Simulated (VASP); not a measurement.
The system is PbS.

```
CELL_PARAMETERS angstrom
0.00000 2.96800 2.96800
2.96800 0.00000 2.96800
2.96800 2.96800 0.00000
ATOMIC_POSITIONS crystal
Pb 0.00000 0.00000 0.00000
S 0.50000 0.50000 0.50000
```

| Item | Value |
| --- | --- |
| Program | VASP 6.6.1 |
| Task | relaxation of cell and atoms |
| Functional | LDA |
| Potentials or basis | VASP PAW LDA potentials, release 64 (Pb_d, S) |
| Cutoff | 500 eV |
| k mesh | 10 × 10 × 10 |
| Occupations | gaussian, width 0.01 eV |
| Spin | no spin polarisation |

At the start: pressure -2.7 GPa; volume 26.15 Å³/atom.

Problem. Where does the relaxation end?

Solution. Over 18 steps the energy falls by 9.8 meV/atom and the volume is 25.00 Å³/atom (-4.4 %); space group Fm-3m (No. 225, to 0.1 Å) before and after.

The path:
```csv
step,energy change (eV),largest force (eV/Å),pressure (GPa),volume (Å³)
1,0.0000,0.0000,-2.66,52.29
2,-0.0163,0.0000,1.15,49.08
3,-0.0197,0.0000,0.02,49.98
4,-0.0197,0.0000,-0.03,50.03
5,-0.0197,0.0000,-0.03,50.03
6,-0.0197,0.0000,-0.03,50.03
7,-0.0197,0.0000,-0.03,50.03
8,-0.0197,0.0000,-0.03,50.03
9,-0.0197,0.0000,-0.03,50.03
10,-0.0197,0.0000,-0.03,50.03
11,-0.0197,0.0000,-0.03,50.03
12,-0.0197,0.0000,-0.03,50.03
13,-0.0197,0.0000,-0.03,50.03
14,-0.0197,0.0000,-0.03,50.02
15,-0.0197,0.0000,-0.03,50.02
16,-0.0197,0.0000,-0.02,50.02
17,-0.0197,0.0000,-0.02,50.01
18,-0.0197,0.0000,0.00,49.99
```

Final structure:
```yaml
crystal:
  lattice:
    - [0.00000, 2.92389, 2.92389]
    - [2.92389, 0.00000, 2.92389]
    - [2.92389, 2.92389, 0.00000]
  atoms:
    - { symbol: Pb, position: [0.00000, 0.00000, 0.00000] }
    - { symbol: S, position: [0.50000, 0.50000, 0.50000] }
```

Time and hardware: the LDA cell relaxation behind this (2 atoms in its input) took 4.5 min of wall time on one MPI rank of Intel Xeon (Emerald Rapids). Launch command: `mpirun -np 1 vasp_std > vasp.out`. The host was shared with other jobs, which can slow a run.
